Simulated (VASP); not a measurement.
Runs of VASP 6.6.1 on Be. The structure is that of space group I4_1/amd (No. 141), or close to it. The cells are those of the table. 

```tsv
task	cell	cutoff (eV)	gap on the mesh (eV)	pressure (GPa)
relaxation of cell and atoms	relaxed to 290 GPa from a = 2.299 Å, angles 97.5, 97.5, 137.5°, 2 atoms	600	none	290.0
single point	a = 2.323 Å, angles 97.5, 97.5, 137.5°, 2 atoms	520	none	(a)
single point	a = 2.322 Å, angles 97.5, 97.5, 137.5°, 2 atoms	520	none	294.3
relaxation of cell and atoms	relaxed to 290 GPa from a = 2.323 Å, angles 97.5, 97.5, 137.5°, 2 atoms	600	none	290.0
```

Alike in all rows: level PBEsol; potentials or basis VASP PAW PBE potentials, release 64 (Be); no spin polarisation; k mesh 26 × 26 × 26; smearing fermi-dirac 0.05 eV.

Task: Estimate the missing entries.

Result: (a) 293.4.

Caveats: the PAW data sets were made with another functional, which shifts forces and pressure a little; the cell is relaxed towards a set pressure, so the run minimises the enthalpy, not the energy (at least some runs); the cell stands under pressure (at least some runs).

A gap of «none» marks levels without a gap at the run's occupations.

Wall time of the runs with 2 atoms in the input: PBEsol single point (2 runs), 30 to 34 s each; PBEsol cell relaxation (2 runs), 47 s to 1.8 min each. They ran on one MPI rank of Intel Xeon 6975P-C (Granite Rapids). Launch command: `mpirun -np 1 vasp_std > vasp.out`. Each time covers all that its run computed. The hosts were shared, so the times are rough.
